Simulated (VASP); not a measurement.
# Si2W (I4/mmm) in VASP: elastic constants with PBEsol

Aim: the elastic constants of Si2W with PBEsol.

All numbers are computed with VASP 6.6.1; they aren't measurements. Logs are shortened: lines on timing, memory, paths and dates and some standing lists are left out, and cuts for length are marked.

### 1 The cell of the first run

It takes space group I4/mmm (No. 139, tetragonal). The conventional cell has a = 3.214 Å, b = 3.214 Å, c = 7.830 Å, α = 90.00°, β = 90.00°, γ = 90.00°. W (site symmetry 4/mmm) has 10 Si at 2.62 Å and 4 W at 3.21 Å within 3.4 Å. Si (site symmetry 4mm) has 9 Si at 2.59 to 3.21 Å and 5 W at 2.62 Å within 3.4 Å.

### 2 Elastic constants, PBEsol

Input file INCAR:

```
PREC = Accurate ; ENCUT = 600
EDIFF = 1E-8 ; ISMEAR = -1
SIGMA = 0.05 ; LREAL = F
LASPH = T ; NELM = 60
ALGO = Normal ; ISIF = 3
LWAVE = F ; LCHARG = T
GGA = PS ; NBANDS = 18
IBRION = 6 ; NFREE = 2
POTIM = 0.015 ; NSW = 1
```

Input file KPOINTS:

```
regular mesh
0
Gamma
  10 10 10
```

Input file POSCAR:

```
Si2W
1.0
   -1.6069000000      1.6069000000      3.9149500000
    1.6069000000     -1.6069000000      3.9149500000
    1.6069000000      1.6069000000     -3.9149500000
W Si
1 2
Direct
    0.0000000000      0.0000000000      0.0000000000
    0.6653000000      0.6653000000      0.0000000000
    0.3347000000      0.3347000000      0.0000000000
```

Potentials or basis: VASP PAW PBE potentials, release 64 (W_sv, Si).

On the command line:

```
$ cat potpaw_PBE.64/W_sv/POTCAR potpaw_PBE.64/Si/POTCAR > POTCAR
$ mpirun -np 1 vasp_std > vasp.out
```

OUTCAR:

```text
PREC = Accurate
   ENCUT = 600
   EDIFF = 1E-8
   ISMEAR = -1
   LREAL = F
   LASPH = T
   NELM = 60
   ISIF = 3
   GGA = PS
   IBRION = 6
   NFREE = 2
   POTIM = 0.015
   NSW = 1

 ion  position               nearest neighbor table
   1  0.000  0.000  0.000-   2 2.62   2 2.62   2 2.62   3 2.62   2 2.62   3 2.62   3 2.62   3 2.62
                             2 2.62   3 2.62
   2  0.665  0.665  0.000-   3 2.59   1 2.62   1 2.62   1 2.62   1 2.62   1 2.62   3 2.63   3 2.63
                             3 2.63   3 2.63
   3  0.335  0.335  0.000-   2 2.59   1 2.62   1 2.62   1 2.62   1 2.62   1 2.62   2 2.63   2 2.63
                             2 2.63   2 2.63

  LATTYP: Found a body centered tetragonal cell.
 ALAT       =     3.2138000000
 C/A-ratio  =     2.4363370465

  Lattice vectors:

 A1 = (  -1.6069000000,   1.6069000000,   3.9149500000)
 A2 = (   1.6069000000,  -1.6069000000,   3.9149500000)
 A3 = (   1.6069000000,   1.6069000000,  -3.9149500000)

Analysis of symmetry for initial positions (statically):
=====================================================================
 Subroutine PRICEL returns:
 Original cell was already a primitive cell.

 Routine SETGRP: Setting up the symmetry group for a
 body centered tetragonal supercell.

 Subroutine GETGRP returns: Found 16 space group operations
 (whereof 16 operations were pure point group operations)
 out of a pool of 16 trial point group operations.

The static configuration has the point symmetry D_4h.

Analysis of symmetry for dynamics (positions and initial velocities):
=====================================================================
 Subroutine PRICEL returns:
 Original cell was already a primitive cell.

 Routine SETGRP: Setting up the symmetry group for a
 body centered tetragonal supercell.

[... 364 lines left out ...]
      5      -2.2046      2.00000
      6       4.9733      2.00000
[... 481 lines left out ...]
      5       2.1056      2.00000
      6       3.1860      2.00000
[... 10 lines left out ...]
     17      19.1043      0.00000
     18      20.8328      0.00000

 [... further k-points ...]

------------------------ aborting loop because EDIFF is reached ----------------------------------------

  FORCE on cell =-STRESS in cart. coord.  units (eV):
  Direction    XX          YY          ZZ          XY          YZ          ZX
  --------------------------------------------------------------------------------------
  -------------------------------------------------------------------------------------
  Total       -0.3856442     -0.3856442     -0.3041849      0.0000000      0.0000000      0.0000000
  in kB      -15.2803564    -15.2803564    -12.0526981      0.0000000      0.0000000      0.0000000
  external PRESSURE =     -14.2044703 kB  Pullay stress =       0.0000000 kB
[... 18 lines left out ...]
  FREE ENERGIE OF THE ION-ELECTRON SYSTEM (eV)
  ---------------------------------------------------
  free  energy   TOTEN  =       -26.6355300620 eV

  energy  without entropy=      -26.6325029718  energy(sigma->0) =      -26.63401652

 INTERNAL STRAIN TENSORS FROM STRAINED CELLS
 ============================================

 INTERNAL STRAIN TENSOR FOR ION    1 for displacements in x,y,z  (eV/Angst):
          X           Y           Z          XY          YZ          ZX
  --------------------------------------------------------------------------------
  x     0.00000    -0.00000    -0.00000    -0.00000    -0.00000     0.00000
  y     0.00000    -0.00000    -0.00000    -0.00000    -0.00000     0.00000
  z     0.00000    -0.00000    -0.00000     0.00000    -0.00000    -0.00000

 INTERNAL STRAIN TENSORS FROM DISPLACED ATOMS
 ============================================

 INTERNAL STRAIN TENSOR FOR ION    1 for displacements in x,y,z  (eV/Angst):
          X           Y           Z          XY          YZ          ZX
  --------------------------------------------------------------------------------
  x     0.00000     0.00000     0.00000     0.00000     0.00000     0.00000
  y     0.00000     0.00000     0.00000     0.00000     0.00000     0.00000
  z     0.00000     0.00000     0.00000     0.00000     0.00000     0.00000

 INTERNAL STRAIN TENSOR FOR ION    3 for displacements in x,y,z  (eV/Angst):
          X           Y           Z          XY          YZ          ZX
  --------------------------------------------------------------------------------
  x     0.00000     0.00000     0.00000     0.00000     0.00000     1.38741
  y     0.00000    -0.00000    -0.00000     0.00000     1.38741     0.00000
  z     2.76159     2.76159     2.61304     0.00000     0.00000     0.00000

 Eigenvectors and eigenvalues of the dynamical matrix
 ----------------------------------------------------

   1 f  =   13.037466 THz    81.916817 2PiTHz  434.883066 cm-1    53.918604 meV
             X         Y         Z           dx          dy          dz
      0.000000  0.000000  0.000000    -0.000000   -0.000000   -0.000000
      0.000000  0.000000  5.209232    -0.000000   -0.000000    0.707107
      0.000000  0.000000  2.620668     0.000000    0.000000   -0.707107
[... 43 lines left out ...]
   9 f/i=    0.000585 THz     0.003677 2PiTHz    0.019521 cm-1     0.002420 meV
             X         Y         Z           dx          dy          dz
      0.000000  0.000000  0.000000     0.844429    0.229897   -0.000000
      0.000000  0.000000  5.209232     0.330101    0.089870   -0.000000
      0.000000  0.000000  2.620668     0.330101    0.089870   -0.000000

--------------------------------------------------------------------------------------------------------

 ELASTIC MODULI CONTR FROM IONIC RELAXATION (kBar)
 Direction    XX          YY          ZZ          XY          YZ          ZX
 --------------------------------------------------------------------------------
 XX         -30.9410    -30.9410    -29.2766      0.0000      0.0000     -0.0000
 YY         -30.9410    -30.9410    -29.2766      0.0000      0.0000     -0.0000
 ZZ         -29.2766    -29.2766    -27.7018      0.0000      0.0000     -0.0000
 XY           0.0000      0.0000      0.0000      0.0000      0.0000      0.0000
 YZ           0.0000      0.0000      0.0000      0.0000    -13.1847     -0.0000
 ZX          -0.0000     -0.0000     -0.0000      0.0000     -0.0000    -13.1847
 --------------------------------------------------------------------------------

 TOTAL ELASTIC MODULI (kBar)
 Direction    XX          YY          ZZ          XY          YZ          ZX
 --------------------------------------------------------------------------------
 XX        4245.0465   1266.7091    997.9306     -0.0000      0.0000     -0.0000
 YY        1266.7091   4245.0465    997.9306     -0.0000      0.0000     -0.0000
 ZZ         997.9306    997.9306   5464.9153      0.0000      0.0000     -0.0000
 XY          -0.0000     -0.0000      0.0000   2060.2940      0.0000      0.0000
 YZ           0.0000      0.0000      0.0000      0.0000   2057.8595     -0.0000
 ZX          -0.0000     -0.0000     -0.0000      0.0000     -0.0000   2057.8594
 --------------------------------------------------------------------------------
```

OSZICAR:

```text
N       E                     dE             d eps       ncg     rms          rms(c)
DAV:   1     0.138681858279E+03    0.13868E+03   -0.11812E+04  3672   0.137E+03
DAV:   2    -0.225074800081E+02   -0.16119E+03   -0.15746E+03  4192   0.342E+02
DAV:   3    -0.274790985072E+02   -0.49716E+01   -0.49061E+01  4670   0.526E+01
DAV:   4    -0.275209825325E+02   -0.41884E-01   -0.41846E-01  4358   0.517E+00
[... 251 lines left out ...]
DAV:   4    -0.266355300879E+02    0.22094E-05   -0.29235E-05  4412   0.377E-02    0.215E-02
DAV:   5    -0.266355301017E+02   -0.13779E-07   -0.27076E-06  4346   0.149E-02    0.568E-03
DAV:   6    -0.266355300777E+02    0.24014E-07   -0.20143E-07  4196   0.346E-03    0.156E-03
DAV:   7    -0.266355300657E+02    0.11964E-07   -0.35552E-08  4218   0.111E-03    0.397E-04
DAV:   8    -0.266355300620E+02    0.37021E-08   -0.37756E-09  2034   0.416E-04
  21 F= -.26635530E+02 E0= -.26634017E+02  d E =-.302709E-02
```

Wall time 1.8 h (1 thread of Oxide Virtual Turin-like, shared host); peak memory 0.51 GiB.

What came out:

```yaml
Voigt_bulk_modulus: 226 GPa
Highest_phonon_frequency_at_Γ: 435 cm⁻¹
```

Phonon frequencies in cm⁻¹ (negative: imaginary):
```
              q point                    frequencies
(0.000, 0.000, 0.000)  0 0 0 258 258 301 335 335 435
```

Elastic tensor in Voigt notation (GPa, in the Cartesian axes of the cell as first typed):
```
423 125  98   0   0   0
125 423  98   0   0   0
 98  98 545   0   0   0
  0   0   0 206   0   0
  0   0   0   0 206   0
  0   0   0   0   0 206
```

Clamped-ion elastic tensor (GPa):
```
426 128 101   0   0   0
128 426 101   0   0   0
101 101 548   0   0   0
  0   0   0 207   0   0
  0   0   0   0 207   0
  0   0   0   0   0 206
```

On the elastic constants: the cell is under a tension of 1.6 GPa (a pressure of −1.6 GPa), the mean of the first three numbers on the first "in kB" line of OUTCAR. That line isn't among those quoted here. With IBRION = 6, VASP's tables follow a convention in which the nine constants of the upper-left block (C11, C12, …, C33) lack the cell's pressure, while stability, moduli and sound speeds follow from the slopes of stress against strain, which include it. So 1.6 GPa was taken from those nine, and the others, such as C44, are unchanged. That makes C11 423 GPa in place of 425, and the Voigt bulk modulus 226 GPa in place of 228. The table in the OUTCAR excerpt is as VASP printed it.

Caveat: the cell is under stress, which shifts elastic constants; the PAW data sets were made with another functional, which shifts forces and pressure a little; spin-orbit coupling is left out, which moves the levels of the heavy elements.
